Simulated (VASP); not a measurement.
# Pb in VASP: single point with PBE+D3(BJ)

Aim: the single point of Pb with PBE+D3(BJ).

Program: VASP 6.6.1. These are calculated values, not measurements. Logs are shortened: lines on timing, memory, paths and dates and some standing lists are left out, and cuts for length are marked.

**1. The cell of the first run**

The cell holds a slab with vacuum, 4 atoms: a = 3.440 Å, b = 3.440 Å, c = 39.403 Å, α = 90.00°, β = 90.00°, γ = 120.00°.

**2. Single point, PBE+D3(BJ)**

INCAR reads:

```
SYSTEM = Pb
  PREC = Accurate
  ENCUT = 520
  EDIFF = 1E-6
  ISMEAR = 0
  SIGMA = 0.1
  LREAL = .False.
  LASPH = .True.
  NELM = 80
  ALGO = Normal
  ISIF = 2
  LWAVE = .False.
  LCHARG = .True.
  GGA = PE
  IVDW = 12
  LELF = .True.
  LVHAR = .True.
  NBANDS = 36
```

KPOINTS reads:

```
Automatic mesh
0
Gamma
  12 12 1
  0 0 0
```

POSCAR reads:

```
Pb
1.0
    3.4402679855      0.0000000000      0.0000000000
   -1.7201339927      2.9793594712      0.0000000000
    0.0000000000      0.0000000000     39.4030090736
Pb
4
Direct
    0.0000000000      0.0000000000      0.5435002542
    0.0000000000      0.0000000000      0.4564997458
    0.3333333333      0.6666666667      0.3855258951
    0.6666666667      0.3333333333      0.6144741049
```

Potentials or basis: VASP PAW PBE potentials, release 64 (Pb_d).

The run is started by

```console
cat potpaw_PBE.64/Pb_d/POTCAR > POTCAR
mpirun -np 1 vasp_std > vasp.out
```

OUTCAR:

```text
SYSTEM = Pb
   PREC = Accurate
   ENCUT = 520
   EDIFF = 1E-6
   ISMEAR = 0
   LREAL = .False.
   LASPH = .True.
   NELM = 80
   ISIF = 2
   GGA = PE
   IVDW = 12
 IVDW          = 12

 ion  position               nearest neighbor table
   1  0.000  0.000  0.544-   2 3.43   4 3.43   4 3.43   4 3.43
   2  0.000  0.000  0.456-   1 3.43   3 3.43   3 3.43   3 3.43
   3  0.333  0.667  0.386-   2 3.43   2 3.43   2 3.43
   4  0.667  0.333  0.614-   1 3.43   1 3.43   1 3.43

  LATTYP: Found a hexagonal cell.
 ALAT       =     3.4402679855
 C/A-ratio  =    11.4534708458

  Lattice vectors:

 A1 = (   3.4402679855,   0.0000000000,   0.0000000000)
 A2 = (  -1.7201339927,   2.9793594712,   0.0000000000)
 A3 = (   0.0000000000,   0.0000000000,  39.4030090736)

Analysis of symmetry for initial positions (statically):
=====================================================================
 Subroutine PRICEL returns:
 Original cell was already a primitive cell.

 Routine SETGRP: Setting up the symmetry group for a
 hexagonal supercell.

 Subroutine GETGRP returns: Found 12 space group operations
 (whereof 12 operations were pure point group operations)
 out of a pool of 24 trial point group operations.

The static configuration has the point symmetry D_3d.

Analysis of symmetry for dynamics (positions and initial velocities):
=====================================================================
 Subroutine PRICEL returns:
 Original cell was already a primitive cell.

 Routine SETGRP: Setting up the symmetry group for a
 hexagonal supercell.

 Subroutine GETGRP returns: Found 12 space group operations
 (whereof 12 operations were pure point group operations)
 out of a pool of 24 trial point group operations.

The dynamic configuration has the point symmetry D_3d.

 Subroutine INISYM returns: Found 12 space group operations
 (whereof 12 operations are pure point group operations),
 and found     1 'primitive' translations

----------------------------------------------------------------------------------------

                                     Primitive cell

  volume of cell :     403.8728

  direct lattice vectors                    reciprocal lattice vectors
     3.440267985  0.000000000  0.000000000     0.290675030  0.167821307  0.000000000
    -1.720133993  2.979359471  0.000000000     0.000000000  0.335642614  0.000000000
     0.000000000  0.000000000 39.403009074     0.000000000  0.000000000  0.025378772

  length of vectors
     3.440267985  3.440267985 39.403009074     0.335642614  0.335642614  0.025378772

  position of ions in fractional coordinates (direct lattice)
     0.000000000  0.000000000  0.543500254
     0.000000000  0.000000000  0.456499746
     0.333333333  0.666666667  0.385525895
     0.666666667  0.333333333  0.614474105

  ion indices of the primitive-cell ions
   primitive index   ion index
                 1           1
                 2           2
                 3           3
                 4           4

----------------------------------------------------------------------------------------

 KPOINTS: Automatic mesh

Automatic generation of k-mesh.
 Grid dimensions read from file:
 generate k-points for:   12   12    1

 Generating k-lattice:

  Cartesian coordinates                     Fractional coordinates (reciprocal lattice)
     0.024222919  0.013985109  0.000000000     0.083333333  0.000000000  0.000000000
     0.000000000  0.027970218  0.000000000     0.000000000  0.083333333  0.000000000
     0.000000000  0.000000000  0.025378772     0.000000000  0.000000000  1.000000000

  Length of vectors
     0.027970218  0.027970218  0.025378772

  Shift w.r.t. Gamma in fractional coordinates (k-lattice)
     0.000000000  0.000000000  0.000000000

 Subroutine IBZKPT returns following result:
 ===========================================

 Found     19 irreducible k-points:

 Following reciprocal coordinates:
            Coordinates               Weight
  0.000000  0.000000  0.000000      1.000000
  0.083333 -0.000000  0.000000      6.000000
  0.166667  0.000000  0.000000      6.000000
  0.250000  0.000000  0.000000      6.000000
  0.333333 -0.000000  0.000000      6.000000
  0.416667  0.000000  0.000000      6.000000
[... 11 lines left out ...]
  0.333333  0.250000  0.000000     12.000000
  0.333333  0.333333  0.000000      2.000000
   k-points           NKPTS =     19   k-points in BZ     NKDIM =     19   number of bands    NBANDS=     36
   number of dos      NEDOS =    301   number of ions     NIONS =      4
   total plane-waves  NPLWV = 230496
   dimension x,y,z NGX =    28 NGY =   28 NGZ =  294
   dimension x,y,z NGXF=    56 NGYF=   56 NGZF=  588
   ions per type =               4
   NGX,Y,Z   is equivalent  to a cutoff of  13.53, 13.53, 12.40 a.u.
   NGXF,Y,Z  is equivalent  to a cutoff of  27.06, 27.06, 24.81 a.u.
 SYSTEM =  Pb
   PREC   = accura    normal or accurate (medium, high low for compatibility)
   ISTART =      0    job   : 0-new  1-cont  2-samecut
   ICHARG =      2    charge: 1-file 2-atom 10-const
   ISPIN  =      1    spin polarized calculation?
   LNONCOLLINEAR =      F non collinear calculations
   LSORBIT =      F    spin-orbit coupling
   LASPH  =      T    aspherical Exc in radial PAW
   ENCUT  =  520.0 eV  38.22 Ry    6.18 a.u.   6.40  6.40 73.26*2*pi/ulx,y,z
   NELM   =     80;   NELMIN=  2; NELMDL= -5     # of ELM steps
   EDIFF  = 0.1E-05   stopping-criterion for ELM
   LREAL  =      F    real-space projection
   EDIFFG = 0.1E-04   stopping-criterion for IOM
   NSW    =      0    number of steps for IOM
   IBRION =     -1    ionic relax: 0-MD 1-quasi-New 2-CG
   NFREE  =      0    steps in history (QN), initial steepest desc. (CG)
   ISIF   =      2    stress and relaxation
   ISYM   =      2    0-nonsym 1-usesym 2-fastsym
   POTIM  = 0.5000    time-step for ionic-motion
   TEBEG  =    0.0;   TEEND  =   0.0 temperature during run
   PSTRESS=    0.0 pullay stress
   NELECT =      56.0000    total number of electrons
   NUPDOWN=      -1.0000    fix difference up-down
   EMIN   =  10.00;   EMAX   =-10.00  energy-range for DOS
   EFERMI =   0.00;   METHOD = LEGACY
   ISMEAR =     0;   SIGMA  =   0.10  broadening in eV -4-tet -1-fermi 0-gaus
   EFERMI_NEDOS =   21; number of points for ismear=-14 and -15
   IALGO  =     38    algorithm
   IMIX   =      4    mixing-type and parameters
     AMIX     =   0.40;   BMIX     =  1.00
     AMIX_MAG =   1.60;   BMIX_MAG =  1.00
  volume/ion in A,a.u.               =     100.97       681.37
  Fermi-wavevector in a.u.,A,eV,Ry     =   0.847337  1.601234  9.768702  0.717979
  Thomas-Fermi vector in A             =   1.962826
   LORBIT       =      0    0 simple, 1 ext, 2 COOP (PROOUT), +10 PAW based schemes
   GGA     = PE    functional components
   LHFCALC =     F    Hartree Fock is set to
   AEXX    =    0.0000 exact exchange contribution
   IVDW    =    12    specifies the selected vdW correction
   LEPSILON=     F    determine dielectric tensor
   LRPA    =     F    only Hartree local field effects (RPA)
 non-spin polarized calculation
 Gauss-broadening in eV      SIGMA  =   0.10
  energy-cutoff  :      520.00
  volume of cell :      403.87
 maximum number of plane-waves:     10973
 NGX is ok and might be reduce to    28
   NGX = 13   NGY = 13   NGZ =147

 number of electron      55.9999992 magnetization

 Free energy of the ion-electron system (eV)
  ---------------------------------------------------
  ext. energy  EPLUGINS =         0.00000000
  ---------------------------------------------------
  free energy    TOTEN  =       -13.80596875 eV

  energy without entropy =      -13.79702989  energy(sigma->0) =      -13.80149932

 E-fermi :  -0.4318     XC(G=0):  -3.4631

 val. band max:       -0.4784468219   @ k =   0.3333   0.1667   0.0000
 cond. band min:      -0.4046390254   @ k =   0.2500   0.2500   0.0000
 fundamental gap:      0.0738077965
 Fermi energy:        -0.4318312799

 k-point     1 :       0.0000    0.0000    0.0000
  band No.  band energies     occupation
      1     -17.5744      2.00000
      2     -17.5278      2.00000
      3     -17.5233      2.00000
      4     -17.4758      2.00000
      5     -17.4758      2.00000
      6     -17.4757      2.00000
[... 28 lines left out ...]
     35       5.1244      0.00000
     36       5.8793      0.00000

 k-point     2 :       0.0833   -0.0000    0.0000
  band No.  band energies     occupation
      1     -17.5665      2.00000
      2     -17.5217      2.00000
      3     -17.5164      2.00000
      4     -17.4797      2.00000
      5     -17.4772      2.00000
      6     -17.4695      2.00000
[... 28 lines left out ...]
     35       4.7837      0.00000
     36       5.0342      0.00000

 k-point     3 :       0.1667    0.0000    0.0000
  band No.  band energies     occupation
      1     -17.5627      2.00000
      2     -17.5313      2.00000
      3     -17.5062      2.00000
      4     -17.4877      2.00000
      5     -17.4828      2.00000
      6     -17.4579      2.00000
[... 28 lines left out ...]
     35       4.2544      0.00000
     36       4.3868      0.00000

 k-point     4 :       0.2500    0.0000    0.0000
  band No.  band energies     occupation
      1     -17.5842      2.00000
      2     -17.5618      2.00000
      3     -17.5136      2.00000
      4     -17.5041      2.00000
      5     -17.4765      2.00000
      6     -17.4410      2.00000
[... 28 lines left out ...]
     35       4.1309      0.00000
     36       4.4386      0.00000

 k-point     5 :       0.3333   -0.0000    0.0000
  band No.  band energies     occupation
      1     -17.6123      2.00000
      2     -17.5935      2.00000
      3     -17.5331      2.00000
      4     -17.5236      2.00000
      5     -17.4889      2.00000
      6     -17.4684      2.00000
[... 460 lines left out ...]
 k-point    17 :       0.2500    0.2500    0.0000
  band No.  band energies     occupation
      1     -17.5246      2.00000
      2     -17.5065      2.00000
      3     -17.4987      2.00000
      4     -17.4832      2.00000
      5     -17.4725      2.00000
      6     -17.4643      2.00000
[... 28 lines left out ...]
     35       2.6240      0.00000
     36       4.3459      0.00000

 k-point    18 :       0.3333    0.2500    0.0000
  band No.  band energies     occupation
      1     -17.5192      2.00000
      2     -17.5176      2.00000
      3     -17.4979      2.00000
      4     -17.4792      2.00000
      5     -17.4580      2.00000
      6     -17.4511      2.00000
[... 28 lines left out ...]
     35       2.3627      0.00000
     36       3.8270      0.00000

 k-point    19 :       0.3333    0.3333    0.0000
  band No.  band energies     occupation
      1     -17.5076      2.00000
      2     -17.5076      2.00000
      3     -17.4986      2.00000
      4     -17.4601      2.00000
      5     -17.4601      2.00000
      6     -17.4554      2.00000
[... 28 lines left out ...]
     35       2.1633      0.00000
     36       3.7756      0.00000

------------------------ aborting loop because EDIFF is reached ----------------------------------------

 Edisp (eV)   -1.25729

 E8    (eV) :    -0.6564

  FORCE on cell =-STRESS in cart. coord.  units (eV):
  Direction    XX          YY          ZZ          XY          YZ          ZX
  --------------------------------------------------------------------------------------
  -------------------------------------------------------------------------------------
  Total      -0.07309    -0.07309    -0.04297    -0.00000     0.00000     0.00000
  in kB      -0.28996    -0.28996    -0.17046    -0.00000     0.00000     0.00000
  external pressure =       -0.25 kB  Pullay stress =        0.00 kB

 VOLUME and BASIS-vectors are now :
 -----------------------------------------------------------------------------
  energy-cutoff  :      520.00
  volume of cell :      403.87
      direct lattice vectors                 reciprocal lattice vectors
     3.440267985  0.000000000  0.000000000     0.290675030  0.167821307  0.000000000
    -1.720133993  2.979359471  0.000000000     0.000000000  0.335642614  0.000000000
     0.000000000  0.000000000 39.403009074     0.000000000  0.000000000  0.025378772

 POSITION                                       TOTAL-FORCE (eV/Angst)
 -----------------------------------------------------------------------------------
      0.00000      0.00000     21.41555        -0.000000     -0.000000      0.000212
      0.00000      0.00000     17.98746         0.000000      0.000000     -0.000212
     -0.00000      1.98624     15.19088         0.000000     -0.000000     -0.001268
      1.72013      0.99312     24.21213        -0.000000      0.000000      0.001268
 -----------------------------------------------------------------------------------
    total drift:                               -0.000000      0.000000      0.000000

  FREE ENERGIE OF THE ION-ELECTRON SYSTEM (eV)
  ---------------------------------------------------
  free  energy   TOTEN  =       -15.0632574165 eV

  energy  without entropy=      -15.0543185551  energy(sigma->0) =      -15.05878799
```

Run time: 4.5 min. Hardware: 1 thread of Intel Xeon 6975P-C (Granite Rapids), shared host; peak memory 0.61 GiB.

What came out:

| Property | Result |
| --- | --- |
| Free energy | -15.0633 eV |
| Band gap on the k mesh | zero (band 28 reaches 2.33 eV, above the bottom of band 29 at -1.92 eV) |
| Dispersion energy per atom | -0.314 eV |

Caveat: spin-orbit coupling is left out, which moves the levels of the heavy elements.
